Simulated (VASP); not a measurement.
## NbTe: single point with PBE

NbTe:

```
Nb Te
1.0
     3.70297    0.00000    0.00000
    -1.85149    3.20687    0.00000
     0.00000    0.00000    3.69421
Nb Te
1 1
Direct
  0.02070 0.02334 0.50544
  0.69982 0.33048 0.99155
```

```
Program                : VASP 6.6.1
Task                   : single point
Functional             : PBE
Potentials or basis    : VASP PAW PBE potentials, release 64 (Nb_sv, Te)
Cutoff                 : 520 eV
k mesh                 : 6 × 6 × 5
Occupations            : fermi-dirac, width 0.05 eV
Spin                   : no spin polarisation
Dipole correction      : no
Further INCAR settings : ALGO = Normal; EDIFF = 1e-06; NBANDS = 16
```

```
Pressure      : 0.2 GPa
Largest force : 1.390 eV/Å
```

Forces on the atoms (eV/Å):
```
Nb   0.999 -0.809 -0.527
Te  -0.999  0.809  0.527
```

Stress tensor (GPa, compression positive):
```
 1.74 -2.29 -0.78
-2.29 -2.24  0.60
-0.78  0.60  1.02
```

Levels at points of the mesh, in eV from the Fermi level:
```tsv
k point	band 6	band 7	band 8	band 9	band 10	band 11	band 12	band 13	band 14	band 15
(0.00, 0.00, 0.00)	-3.32	-3.26	-3.02	-2.38	-0.05	0.18	1.88	2.68	2.95	5.78
(0.50, 0.00, 0.00)	-7.24	-3.87	-3.19	-2.22	-0.29	1.15	1.47	2.79	3.77	5.57
(0.00, 0.50, 0.00)	-7.20	-3.78	-3.12	-2.35	-0.34	1.17	1.49	2.60	3.79	5.58
(0.50, 0.50, 0.00)	-7.38	-4.14	-2.75	-2.54	-0.15	1.09	1.32	3.32	3.84	5.68
```

Wall time 110 s on 1 thread of AMD EPYC 7R13 (shared host), peak memory 0.18 GiB.

Caveat: spin-orbit coupling is left out, which moves the levels of the heavy elements; forces of over 1 eV/Å act on the atoms, so gaps and moduli don't describe the material at rest.
